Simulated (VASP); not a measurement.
PbS, 2 atoms in the cell. The structure is cubic, space group Fm-3m (No. 225). The conventional cell has a = 5.984 Å, b = 5.984 Å, c = 5.984 Å, α = 90.00°, β = 90.00°, γ = 90.00°. Pb (site symmetry m-3m) has 6 S at 2.99 Å within 3.9 Å. Within 3.9 Å of S (site symmetry m-3m) lie 6 Pb at 2.99 Å. 

| Item | Value |
| --- | --- |
| Program | VASP 6.6.1 |
| Task | single point |
| Functional | r2SCAN |
| Potentials or basis | VASP PAW PBE potentials, release 64 (Pb_d, S) |
| Cutoff | 550 eV |
| k mesh | 6 × 6 × 6 |
| Occupations | gaussian, width 0.01 eV |
| Spin | no spin polarisation |
| Dipole correction | no |
| Further INCAR settings | ALGO = Normal; EDIFF = 1e-06; NBANDS = 17 |

Potentials or basis: VASP PAW PBE potentials, release 64 (Pb_d, S).

Run with:

```console
$ cat potpaw_PBE.64/Pb_d/POTCAR potpaw_PBE.64/S/POTCAR > POTCAR
$ cp INCAR.step1 INCAR
$ mpirun -np 1 vasp_std > vasp.out
$ cp INCAR.step2 INCAR
$ mpirun -np 1 vasp_std > vasp.out
```

Hardware: 1 thread of Intel Xeon 8481C, on a shared host.

Task: Estimate the wall time of this run.

Result: Run time: 56 s on 1 thread of Intel Xeon 8481C, with other jobs on the host, peak memory 0.19 GiB. Counts: k points 16.
